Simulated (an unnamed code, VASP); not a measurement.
# CaLa3: VASP beside the unnamed code

File INCAR:

```
ALGO = Fast ; EDIFF = 1E-6
EDIFFG = -0.04 ; ENCUT = 600
GGA = PE ; IBRION = 2
ISIF = 3 ; ISMEAR = 0
LASPH = True ; LCHARG = False
LREAL = False ; LWAVE = False
NELM = 60 ; NSW = 90
PREC = Accurate ; SIGMA = 0.1
```

The input KPOINTS:

```
k-points
0
Gamma
  4 4 4
```

The input POSCAR:

```
CaLa3
1.0
    4.5955398700      0.0000000000      0.0000000000
    0.0000000000      4.5955398700      0.0000000000
    0.0000000000      0.0000000000      4.5955398700
Ca La
1 3
Direct
    0.0000000000      0.0000000000      0.0000000000
    0.0000000000      0.5000000000      0.5000000000
    0.5000000000      0.0000000000      0.5000000000
    0.5000000000      0.5000000000      0.0000000000
```

Input for the unnamed code:

```yaml
crystal:
  lattice:
    - [4.59553987, 0.0, 0.0]
    - [0.0, 4.59553987, 0.0]
    - [0.0, 0.0, 4.59553987]
  atoms:
    - { symbol: Ca, position: [0.0, 0.0, 0.0] }
    - { symbol: La, position: [0.0, 0.5, 0.5] }
    - { symbol: La, position: [0.5, 0.0, 0.5] }
    - { symbol: La, position: [0.5, 0.5, 0.0] }
basis:
  ecutwfc: 420
kpoints:
  mp_grid: { grid: [4, 4, 4] }
hamiltonian:
  xc: pbe
scf:
  occupations: { method: gaussian, width: 0.1 }
  lower_state_search: "off"
output:
  forces: true
  stress: true
  eigenvalues: true
relax:
  adjacent_minimum: "off"
  f_tol: 0.04
  max_steps: 70
  cell: { stress_tol: 0.4 }
```

Change from the starting cell: species swapped into the GdTl3 type (Pm-3m, No. 221).

Alike in both runs: task relaxation of cell and atoms; functional PBE; k mesh 4 × 4 × 4; occupations gaussian, width 0.1 eV; no spin polarisation.

|  | VASP | unnamed code |
| --- | --- | --- |
| version | VASP 6.6.1 | unnamed code |
| potentials or method | VASP PAW PBE potentials, release 64 (Ca_sv, La), cutoff 600 eV | scalar-relativistic, plane waves, PAW |
| valence electrons in the cell | 43 | 43 |

The unnamed code gave:

```
gap on the k mesh at the Fermi level, each at its own relaxed structure (eV) : none
relaxed volume (Å³/atom)                                                     : 37.52
relaxed cell length with the largest relative difference (Å)                 : 5.314
```

**Question.** Estimate VASP's values.

**Answer.** gap on the k mesh at the Fermi level, each at its own relaxed structure (eV): none; relaxed volume (Å³/atom): 37.76; relaxed cell length with the largest relative difference (Å): 5.326.

A gap of «none» marks a metal or a gap that the smearing closes.

Neither program's run includes spin-orbit coupling. Noted on VASP's run: the volume moved by over 15 %.

Run times:

- unnamed code: 16 s of wall time on 1 thread of an Arm Neoverse V2, started by `dft run input.yaml --threads 1 --pin off --max-ram 2560MiB --backend cpu --events-out ev --progress --plain --runs-dir out`.

Each run was timed once on a host shared with other jobs, which can slow it. The unnamed code's time covers its whole relaxation, of 7 steps. The unnamed code was a development build.
